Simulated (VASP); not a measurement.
# SnGe7 (Amm2) in VASP: a series of runs

The runs below take SnGe7 through single point, with PBE.

All numbers are computed with VASP 6.6.1; they aren't measurements. Logs are shortened: lines on timing, memory, paths and dates and some standing lists are left out, and cuts for length are marked.

## (1) The cell of the first run

It takes space group Amm2 (No. 38, orthorhombic). Conventional cell: a = 4.074 Å, b = 8.149 Å, c = 11.524 Å, α = 90.00°, β = 90.00°, γ = 90.00°. Sn (site symmetry mm2) has 4 Ge at 2.49 Å within 3.3 Å. Within 3.3 Å of Ge (site symmetry m) lie 4 Ge at 2.49 Å. Ge (site symmetry mm2) has 4 Ge at 2.49 Å within 3.3 Å. Within 3.3 Å of Ge (site symmetry m) lie 1 Sn at 2.49 Å and 3 Ge at 2.49 Å. Ge (site symmetry mm2) has 4 Ge at 2.49 Å within 3.3 Å. Within 3.3 Å of Ge (site symmetry mm2) lie 2 Sn at 2.49 Å and 2 Ge at 2.49 Å.

## (2) Single point, PBE

INCAR reads:

```
  PREC = Accurate
  ENCUT = 500
  EDIFF = 1E-6
  ISMEAR = 0
  SIGMA = 0.1
  LREAL = False
  LASPH = True
  NELM = 120
  ALGO = Normal
  ISIF = 2
  LWAVE = False
  LCHARG = True
  GGA = PE
  LELF = True
  LVHAR = True
  NBANDS = 66
  GGA_COMPAT = False
```

KPOINTS reads:

```
regular mesh
0
Gamma
  4 4 4
```

POSCAR reads:

```
SnGe7
1.0
   -2.8809375000      2.8809375000      0.0000000000
    2.8809375000      2.8809375000      5.7618750000
    2.8809375000      2.8809375000     -5.7618750000
Sn Ge
1 7
Direct
    0.5000000000      0.0000000000      0.5000000000
    0.0000000000      0.0000000000      0.0000000000
    0.0000000000      0.5000000000      0.5000000000
    0.5000000000      0.5000000000      0.0000000000
    0.5000000000      0.3750000000      0.6250000000
    0.0000000000      0.3750000000      0.1250000000
    0.0000000000      0.8750000000      0.6250000000
    0.5000000000      0.8750000000      0.1250000000
```

Potentials or basis: VASP PAW PBE potentials, release 64 (Sn_d, Ge_d).

Run with:

```console
$ cat potpaw_PBE.64/Sn_d/POTCAR potpaw_PBE.64/Ge_d/POTCAR > POTCAR
$ mpirun -np 1 vasp_std > vasp.out
```

OUTCAR:

```text
PREC = Accurate
   ENCUT = 500
   EDIFF = 1E-6
   ISMEAR = 0
   LREAL = False
   LASPH = True
   NELM = 120
   ISIF = 2
   GGA = PE

 ion  position               nearest neighbor table
   1  0.500  0.000  0.500-   5 2.49   7 2.49   8 2.49   7 2.49
   2  0.000  0.000  0.000-   6 2.49   7 2.49   8 2.49   8 2.49
   3  0.000  0.500  0.500-   5 2.49   6 2.49   7 2.49   5 2.49
   4  0.500  0.500  0.000-   5 2.49   6 2.49   8 2.49   6 2.49
   5  0.500  0.375  0.625-   1 2.49   3 2.49   4 2.49   3 2.49
   6  0.000  0.375  0.125-   2 2.49   3 2.49   4 2.49   4 2.49
   7  0.000  0.875  0.625-   1 2.49   2 2.49   3 2.49   1 2.49
   8  0.500  0.875  0.125-   1 2.49   2 2.49   4 2.49   2 2.49

  LATTYP: Found a base centered orthorhombic cell.
 ALAT       =     8.1485217697
 B/A-ratio  =     1.4142135624
 C/A-ratio  =     0.5000000000

  Lattice vectors:

 A1 = (   2.8809375000,   2.8809375000,   5.7618750000)
 A2 = (   2.8809375000,   2.8809375000,  -5.7618750000)
 A3 = (  -2.8809375000,   2.8809375000,   0.0000000000)

Analysis of symmetry for initial positions (statically):
=====================================================================
 Subroutine PRICEL returns:
 Original cell was already a primitive cell.

 Routine SETGRP: Setting up the symmetry group for a
 base centered orthorhombic supercell.

 Subroutine GETGRP returns: Found  4 space group operations
 (whereof  2 operations were pure point group operations)
 out of a pool of  8 trial point group operations.

The static configuration has the point symmetry C_1h.
 The point group associated with its full space group is C_2v.

Analysis of symmetry for dynamics (positions and initial velocities):
=====================================================================
 Subroutine PRICEL returns:
 Original cell was already a primitive cell.

 Routine SETGRP: Setting up the symmetry group for a
 base centered orthorhombic supercell.

 Subroutine GETGRP returns: Found  4 space group operations
 (whereof  2 operations were pure point group operations)
 out of a pool of  8 trial point group operations.

The dynamic configuration has the point symmetry C_1h.
 The point group associated with its full space group is C_2v.

 Subroutine INISYM returns: Found  4 space group operations
 (whereof  2 operations are pure point group operations),
[... 105 lines left out ...]
   LREAL  =      F    real-space projection
   EDIFFG = 0.1E-04   stopping-criterion for IOM
   NSW    =      0    number of steps for IOM
   IBRION =     -1    ionic relax: 0-MD 1-quasi-New 2-CG
   NFREE  =      0    steps in history (QN), initial steepest desc. (CG)
   ISIF   =      2    stress and relaxation
   ISYM   =      2    0-nonsym 1-usesym 2-fastsym
   POTIM  = 0.5000    time-step for ionic-motion
   TEBEG  =    0.0;   TEEND  =   0.0 temperature during run
   PSTRESS=    0.0 pullay stress
   NELECT =     112.0000    total number of electrons
   NUPDOWN=      -1.0000    fix difference up-down
   EMIN   =  10.00;   EMAX   =-10.00  energy-range for DOS
   EFERMI =   0.00;   METHOD = LEGACY
   ISMEAR =     0;   SIGMA  =   0.10  broadening in eV -4-tet -1-fermi 0-gaus
   EFERMI_NEDOS =   21; number of points for ismear=-14 and -15
   IALGO  =     38    algorithm
   IMIX   =      4    mixing-type and parameters
     AMIX     =   0.40;   BMIX     =  1.00
     AMIX_MAG =   1.60;   BMIX_MAG =  1.00
  volume/ion in A,a.u.               =      23.91       161.36
  Fermi-wavevector in a.u.,A,eV,Ry     =   1.369568  2.588109 25.520681  1.875717
  Thomas-Fermi vector in A             =   2.495432
   LORBIT       =      0    0 simple, 1 ext, 2 COOP (PROOUT), +10 PAW based schemes
   GGA     = PE    functional components
   LHFCALC =     F    Hartree Fock is set to
   AEXX    =    0.0000 exact exchange contribution
   IVDW    =     0    specifies the selected vdW correction
   LEPSILON=     F    determine dielectric tensor
   LRPA    =     F    only Hartree local field effects (RPA)
 non-spin polarized calculation
 Gauss-broadening in eV      SIGMA  =   0.10
  energy-cutoff  :      500.00
  volume of cell :      191.29
 maximum number of plane-waves:      4892
 NGX is ok and might be reduce to    30

 number of electron     111.9999948 magnetization

 Free energy of the ion-electron system (eV)
  ---------------------------------------------------
  ext. energy  EPLUGINS =         0.00000000
  ---------------------------------------------------
  free energy    TOTEN  =       -34.67401088 eV

  energy without entropy =      -34.67124184  energy(sigma->0) =      -34.67262636

 E-fermi :   5.1363     XC(G=0):  -9.7780

 val. band max:        5.0913735316   @ k =   0.5000   0.5000   0.5000
 cond. band min:       5.1975732791   @ k =   0.0000   0.0000   0.0000
 fundamental gap:      0.1061997475
 Fermi energy:         5.1363082105

 k-point     1 :       0.0000    0.0000    0.0000
  band No.  band energies     occupation
      1     -19.6359      2.00000
      2     -19.6353      2.00000
      3     -19.6270      2.00000
      4     -19.6255      2.00000
      5     -19.6229      2.00000
      6     -19.6140      2.00000
[... 1438 lines left out ...]
     65       8.8744      0.00000
     66       8.9476      0.00000

------------------------ aborting loop because EDIFF is reached ----------------------------------------

  FORCE on cell =-STRESS in cart. coord.  units (eV):
  Direction    XX          YY          ZZ          XY          YZ          ZX
  --------------------------------------------------------------------------------------
  -------------------------------------------------------------------------------------
  Total        5.7468890      5.7468890      4.7750488     -0.6043239      0.0000000      0.0000000
  in kB       48.1339938     48.1339938     39.9941892     -5.0616117      0.0000000      0.0000000
  external PRESSURE =      45.4207256 kB  Pullay stress =       0.0000000 kB

 VOLUME and BASIS-vectors are now :
 -----------------------------------------------------------------------------
  energy-cutoff  :      500.00
  volume of cell :      191.29
      direct lattice vectors                 reciprocal lattice vectors
    -2.880937500  2.880937500  0.000000000    -0.173554615  0.173554615  0.000000000
     2.880937500  2.880937500  5.761875000     0.086777308  0.086777308  0.086777308
     2.880937500  2.880937500 -5.761875000     0.086777308  0.086777308 -0.086777308

 POSITION                                       TOTAL-FORCE (eV/Angst)
 -----------------------------------------------------------------------------------
      0.00000      2.88094     -2.88094        -0.000000     -0.000000     -0.099375
      0.00000      0.00000      0.00000        -0.077382     -0.077382     -0.012594
      2.88094      2.88094      0.00000         0.077382      0.077382     -0.012594
      0.00000      2.88094      2.88094        -0.000000     -0.000000      0.063889
      1.44047      4.32141     -1.44047         0.819675      0.819675      0.821884
      1.44047      1.44047      1.44047        -0.000000     -0.000000      0.025258
      4.32141      4.32141      1.44047        -0.000000     -0.000000     -1.608353
      1.44047      4.32141      4.32141        -0.819675     -0.819675      0.821884
 -----------------------------------------------------------------------------------
    total drift:                               -0.000001     -0.000001      0.000735

  FREE ENERGIE OF THE ION-ELECTRON SYSTEM (eV)
  ---------------------------------------------------
  free  energy   TOTEN  =       -34.6740108775 eV

  energy  without entropy=      -34.6712418357  energy(sigma->0) =      -34.67262636
```

OSZICAR:

```text
N       E                     dE             d eps       ncg     rms          rms(c)
DAV:   1     0.138201477044E+04    0.13820E+04   -0.51189E+04  3190   0.438E+03
DAV:   2     0.263502950939E+03   -0.11185E+04   -0.10853E+04  2772   0.109E+03
DAV:   3    -0.680057942213E+01   -0.27030E+03   -0.26207E+03  2850   0.280E+02
DAV:   4    -0.340070593484E+02   -0.27206E+02   -0.26281E+02  3178   0.959E+01
DAV:   5    -0.350259983974E+02   -0.10189E+01   -0.10112E+01  3080   0.200E+01    0.676E+00
DAV:   6    -0.347842098221E+02    0.24179E+00   -0.40687E-01  4720   0.767E+00    0.390E+00
DAV:   7    -0.346621747224E+02    0.12204E+00   -0.28480E-01  3200   0.505E+00    0.342E-01
DAV:   8    -0.346707915074E+02   -0.86168E-02   -0.63996E-02  3130   0.707E+00    0.202E-01
DAV:   9    -0.346727288215E+02   -0.19373E-02   -0.10242E-02  3732   0.201E+00    0.115E-01
DAV:  10    -0.346736643443E+02   -0.93552E-03   -0.30381E-03  3706   0.895E-01    0.364E-02
DAV:  11    -0.346739786421E+02   -0.31430E-03   -0.19622E-03  3004   0.609E-01    0.184E-02
DAV:  12    -0.346739986756E+02   -0.20034E-04   -0.28190E-04  3446   0.413E-01    0.110E-02
DAV:  13    -0.346740039829E+02   -0.53073E-05   -0.52537E-05  4498   0.170E-01    0.363E-03
DAV:  14    -0.346740105570E+02   -0.65741E-05   -0.62841E-05  3036   0.910E-02    0.274E-03
DAV:  15    -0.346740108775E+02   -0.32048E-06   -0.48586E-06  2502   0.532E-02
   1 F= -.34674011E+02 E0= -.34672626E+02  d E =-.276904E-02
```

stdout:

```text
POSCAR found type information on POSCAR SnGe
 POSCAR found :  2 types and       8 ions
 scaLAPACK will be used
 LDA part: xc-table for (Slater+PW92), standard interpolation
 POSCAR, INCAR and KPOINTS ok, starting setup
 FFT: planning ... GRIDC
 FFT: planning ... GRID_SOFT
 FFT: planning ... GRID
 WAVECAR not read
 entering main loop
```

It took 6.5 min on 1 thread of Oxide Virtual Turin-like, shared host; peak memory 0.34 GiB.

Results:

| Item | Value |
| --- | --- |
| Free energy | -34.6740 eV |
| Pressure | 4.5 GPa |
| Largest force | 1.608 eV/Å |
| Band gap on the k mesh | zero (bands 56 and 57 overlap by 0.11 eV) |

Forces in eV/Å, atoms in the order of the input:
```
Sn   0.000  0.000 -0.099
Ge  -0.077 -0.077 -0.013
Ge   0.077  0.077 -0.013
Ge   0.000  0.000  0.064
Ge   0.820  0.820  0.822
Ge   0.000  0.000  0.025
Ge   0.000  0.000 -1.608
Ge  -0.820 -0.820  0.822
```

Stress tensor (GPa, compression positive):
```
 4.81 -0.51  0.00
-0.51  4.81  0.00
 0.00  0.00  4.00
```

Levels at points of the mesh, in eV from the Fermi level:
```tsv
k point	band 53	band 54	band 55	band 56	band 57	band 58	band 59	band 60
(0.00, 0.00, 0.00)	-1.27	-0.32	-0.07	0.06	0.08	0.09	0.43	0.76
(0.50, 0.00, 0.00)	-3.66	-3.64	-1.45	-1.37	1.80	2.05	3.92	4.18
(0.00, 0.50, 0.00)	-0.86	-0.85	-0.75	-0.74	0.45	0.76	1.36	1.61
(0.50, 0.50, 0.00)	-2.33	-2.29	-2.28	-2.24	1.29	1.36	1.37	1.72
(0.00, 0.50, 0.50)	-1.90	-1.90	-1.45	-1.36	1.00	1.06	1.79	2.03
(0.50, 0.50, 0.50)	-1.36	-1.35	-1.28	-1.27	-0.04	0.27	0.69	0.76
```

Caveat: the k points lie up to 0.39 Å⁻¹ apart; semilocal functionals underestimate gaps, and a narrow one can read as zero; spin-orbit coupling is left out, which moves the levels of the heavy elements; forces of over 1 eV/Å act on the atoms, so gaps and moduli don't describe the material at rest.

## (3) Single point, PBE

This run uses another cell than the first one, of 25.50 Å³/atom.

INCAR reads:

```
SYSTEM = SnGe7
PREC = Accurate
ENCUT = 500
EDIFF = 1E-6
ISMEAR = 0
SIGMA = 0.1
LREAL = .False.
LASPH = .True.
NELM = 120
ALGO = Normal
ISIF = 2
LWAVE = .False.
LCHARG = .False.
GGA = PE
NBANDS = 66
GGA_COMPAT = .False.
```

KPOINTS reads:

```
regular mesh
0
Gamma
  6 4 4
  0 0 0
```

POSCAR reads:

```
SnGe7
1.0
   -2.9479450510      2.9479450510      0.0000000000
    2.9415818703      2.9415818703      5.8824022211
    2.9415818703      2.9415818703     -5.8824022211
Sn Ge
1 7
Direct
    0.5000000000     -0.0002535119      0.5002535119
    0.0000000000     -0.0005196506      0.0000643079
    0.0000000000      0.4999356921      0.5005196506
    0.5000000000      0.5005297631     -0.0005297631
    0.5000000000      0.3881992217      0.6296310210
    0.0000000000      0.3760305846      0.1239694154
    0.0000000000      0.8657089220      0.6342910780
    0.5000000000      0.8703689790      0.1118007783
```

Potentials or basis: VASP PAW PBE potentials, release 64 (Sn_d, Ge_d).

Run with:

```console
$ cat potpaw_PBE.64/Sn_d/POTCAR potpaw_PBE.64/Ge_d/POTCAR > POTCAR
$ mpirun -np 1 vasp_std > vasp.out
```

It took 7.4 min on 1 thread of Oxide Virtual Turin-like, shared host; peak memory 0.41 GiB.

The run converged. Its results:

```yaml
Free_energy: -35.1853 eV
Pressure: -0.1 GPa
Largest_force: 0.029 eV/Å
Band_gap_on_the_k_mesh: zero (bands 56 and 57 overlap by 0.29 eV)
```

Forces on the atoms (eV/Å):
```
Sn   0.000  0.000  0.010
Ge   0.001  0.001  0.002
Ge  -0.001 -0.001  0.002
Ge   0.000  0.000 -0.003
Ge   0.009  0.009  0.010
Ge   0.000  0.000 -0.002
Ge   0.000  0.000 -0.029
Ge  -0.009 -0.009  0.010
```

Levels at points of the mesh, in eV from the Fermi level:
| k point | band 54 | band 55 | band 56 | band 57 | band 58 | band 59 |
| --- | --- | --- | --- | --- | --- | --- |
| (0.00, 0.00, 0.00) | -0.83 | -0.15 | 0.15 | 0.15 | 0.19 | 0.35 |
| (0.50, 0.00, 0.00) | -3.25 | -1.43 | -1.06 | 1.61 | 2.12 | 3.92 |
| (0.00, 0.50, 0.00) | -0.85 | -0.50 | -0.43 | 0.15 | 0.71 | 1.29 |
| (0.50, 0.50, 0.00) | -2.16 | -2.02 | -1.79 | 1.30 | 1.30 | 1.63 |
| (0.00, 0.50, 0.50) | -1.52 | -1.45 | -0.93 | 1.07 | 1.14 | 1.57 |
| (0.50, 0.50, 0.50) | -1.15 | -1.10 | -0.95 | -0.14 | 0.21 | 0.88 |

Caveat: semilocal functionals underestimate gaps, and a narrow one can read as zero; spin-orbit coupling is left out, which moves the levels of the heavy elements.

The gap in the log of VASP goes by the Fermi energy; the results here count the filled bands.